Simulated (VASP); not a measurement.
Wanted: the native input for a VASP 6.6.1 run.

```yaml
Task: single point
Functional: r2SCAN
Potentials_or_basis: VASP PAW PBE potentials, release 64 (Mg_sv, O)
Cutoff: 920 eV
k_mesh: 9 × 9 × 8
Occupations: gaussian, width 0.05 eV
Spin: no spin polarisation
Dipole_correction: no
Further_INCAR_settings: ALGO = Normal; EDIFF = 1e-06; NBANDS = 15
```

MgO:

```xyz
2
Lattice="2.9380 0.0000 0.0000 -1.4690 2.5444 0.0000 0.0000 0.0000 2.6797" Properties=species:S:1:pos:R:3 pbc="T T T"
Mg    0.0354   -0.0354    0.0000
O     0.0000    1.6963    1.3398
```

This cell differs from its parent crystal: all Mg atoms moved +0.050 Å, as atom 1 along Cartesian [1 -1 0].

These files were run (other wordings do the same):

POSCAR

```
MgO
1.0
    2.9380209034      0.0000000000      0.0000000000
   -1.4690104517      2.5444007392      0.0000000000
    0.0000000000      0.0000000000      2.6796800000
Mg O
1 1
Direct
    0.0050860511     -0.0138953501      0.0000000000
    0.3333333333      0.6666666667      0.5000000000
```

INCAR.step1

```
SYSTEM = MgO
PREC = Accurate
ENCUT = 920
ISMEAR = 0
SIGMA = 0.05
LREAL = .False.
LASPH = .True.
NELM = 120
NBANDS = 15
GGA = PE
ALGO = Normal
EDIFF = 1E-5
LWAVE = .True.
LCHARG = .False.
GGA_COMPAT = .False.
```

INCAR.step2

```
SYSTEM = MgO
PREC = Accurate
ENCUT = 920
EDIFF = 1E-6
ISMEAR = 0
SIGMA = 0.05
LREAL = .False.
LASPH = .True.
NELM = 120
ALGO = Normal
ISIF = 2
LWAVE = .False.
LCHARG = .False.
METAGGA = R2SCAN
LMIXTAU = .True.
NBANDS = 15
ISTART = 1
GGA_COMPAT = .False.
```

KPOINTS

```
Automatic mesh
0
Gamma
  9 9 8
  0 0 0
```

Potentials or basis: VASP PAW PBE potentials, release 64 (Mg_sv, O).

Command:

```sh
$ cat potpaw_PBE.64/Mg_sv/POTCAR potpaw_PBE.64/O/POTCAR > POTCAR
$ cp INCAR.step1 INCAR
$ mpirun -np 1 vasp_std > vasp.out
$ cp INCAR.step2 INCAR
$ mpirun -np 1 vasp_std > vasp.out
```

It gave:

| Property | Result |
| --- | --- |
| Pressure | -4.7 GPa |
| Largest force | 0.181 eV/Å |
| Band gap on the k mesh | 3.80 eV (least direct gap 4.21 eV) |

Caveat: the cell differs from its parent crystal (all Mg atoms moved +0.050 Å, as atom 1 along Cartesian [1 -1 0]); the cell stands under tension; the PAW data sets were made with another functional, which shifts forces and pressure a little.

It took 7.2 min on 1 thread of Intel(R) Xeon(R) Platinum 8259CL CPU @ 2.50GHz (Skylake/Cascade Lake), on a shared host, peak memory 0.27 GiB.
